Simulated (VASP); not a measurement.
Set up this calculation in VASP 6.6.1, as the native input.

| Property | Result |
| --- | --- |
| Task | single point |
| Functional | PBE |
| Potentials or basis | VASP PAW PBE potentials, release 64 (As) |
| Cutoff | 520 eV |
| k mesh | 16 × 16 × 16 |
| Occupations | fermi-dirac, width 0.05 eV |
| Spin | no spin polarisation |
| Dipole correction | no |
| Further INCAR settings | ALGO = Normal; EDIFF = 1e-06; NBANDS = 8 |

The structure of As lies in POSCAR:

```
As
1.0
   -1.6671432180      1.6671432180      1.6839830485
    1.6671432180     -1.6671432180      1.6839830485
    1.6671432180      1.6671432180     -1.6839830485
As
1
Direct
    0.0000000000      0.0000000000      0.0000000000
```

This cell differs from its parent crystal: x and y stretched by -1 %, z held.

These files were run (other wordings do the same):

INCAR

```
SYSTEM = As
ALGO = Normal
EDIFF = 1E-6
ENCUT = 520
GGA = PE
ISIF = 2
ISMEAR = -1
LASPH = .TRUE.
LCHARG = .FALSE.
LREAL = .FALSE.
LWAVE = .FALSE.
NBANDS = 8
NELM = 60
PREC = Accurate
SIGMA = 0.05
```

KPOINTS

```
k-points
0
G
  16 16 16
  0 0 0
```

Potentials or basis: VASP PAW PBE potentials, release 64 (As).

Command:

```console
$ cat potpaw_PBE.64/As/POTCAR > POTCAR
$ mpirun -np 1 vasp_std > vasp.out
```

Results of the run:

```
Pressure : 1.7 GPa
```

Caveat: the cell differs from its parent crystal (x and y stretched by -1 %, z held).

Run time: 25 s on 1 thread of Intel(R) Xeon(R) Platinum 8259CL CPU @ 2.50GHz (Skylake/Cascade Lake), on a shared host, peak memory 0.17 GiB.
